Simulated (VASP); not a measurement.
**ZnSi2N2: relaxation of cell and atoms with PBE**

The system is ZnSi2N2.

```xyz
5
Lattice="3.2133 0.0000 0.0000 0.0000 3.2133 0.0000 0.0000 0.0000 6.2664" Properties=species:S:1:pos:R:3 pbc="T T T"
Zn    0.0000    0.0000    0.0000
Si    1.6066    1.6066    1.9420
Si    1.6066    1.6066    4.3244
N     0.0000    1.6066    3.1332
N     1.6066    0.0000    3.1332
```

The cell was generated, and may not be a known phase.

```
Program                : VASP 6.6.1
Task                   : relaxation of cell and atoms
Functional             : PBE
Potentials or basis    : VASP PAW PBE potentials, release 64 (Zn, Si, N)
Cutoff                 : 600 eV
k mesh                 : 12 × 12 × 6
Occupations            : gaussian, width 0.1 eV
Spin                   : no spin polarisation
Dipole correction      : no
Further INCAR settings : ALGO = Normal; EDIFF = 1e-06; IBRION = 2; EDIFFG = -0.01; NSW = 100; ISIF = 3
```

```json
{
  "Relaxed volume": "13.02 Å³/atom",
  "Relaxed cell": "a = 3.221 Å, b = 3.221 Å, c = 6.276 Å, α = 90.00°, β = 90.00°, γ = 90.00°",
  "Space group after relaxing (to 0.1 Å)": "P4/mmm (No. 123)",
  "Energy gained by relaxing": "0.1 meV/atom",
  "Ionic steps": "6",
  "Pressure after relaxing": "0.0 GPa",
  "Band gap on the k mesh": "zero (bands 15 and 16 overlap by 3.01 eV)"
}
```

Stress tensor (GPa, compression positive):
```
0.00 0.00 0.00
0.00 0.00 0.00
0.00 0.00 0.09
```

The path:
```csv
step,energy change (eV),largest force (eV/Å),pressure (GPa),volume (Å³)
1,0.0000,0.0170,0.44,64.70
2,-0.0006,0.0354,-0.01,65.03
3,-0.0006,0.0355,-0.03,65.04
4,-0.0007,0.0022,0.03,65.06
5,-0.0007,0.0009,0.04,65.06
6,-0.0007,0.0002,0.03,65.11
```

Final structure:
```
CELL_PARAMETERS angstrom
3.22083 0.00000 0.00000
0.00000 3.22083 0.00000
0.00000 0.00000 6.27615
ATOMIC_POSITIONS crystal
Zn 0.00000 0.00000 0.00000
Si 0.50000 0.50000 0.31051
Si 0.50000 0.50000 0.68949
N 0.00000 0.50000 0.50000
N 0.50000 0.00000 0.50000
```

Levels at points of the mesh, in eV from the Fermi level:
```tsv
k point	band 11	band 12	band 13	band 14	band 15	band 16	band 17	band 18	band 19
(0.00, 0.00, 0.00)	-6.73	-2.66	-1.53	0.32	0.56	0.56	2.39	3.70	3.70
(0.50, 0.00, 0.00)	-5.77	-4.84	-3.93	-2.27	-1.73	-0.06	1.73	4.68	4.81
(0.50, 0.50, 0.00)	-5.58	-3.80	-1.91	-0.86	-0.86	0.05	0.34	2.22	2.44
(0.00, 0.00, 0.50)	-5.36	-5.23	-2.66	0.56	0.56	0.80	2.89	2.89	3.92
(0.50, 0.00, 0.50)	-5.78	-2.68	-2.40	-2.29	-2.26	-2.14	-0.35	4.26	4.63
(0.50, 0.50, 0.50)	-5.95	-4.03	-0.92	-0.55	0.34	0.63	0.63	2.09	2.09
```

It took 5.1 min on 1 thread of AMD EPYC 7R13 Processor (Zen 3) (shared host), peak memory 0.29 GiB.
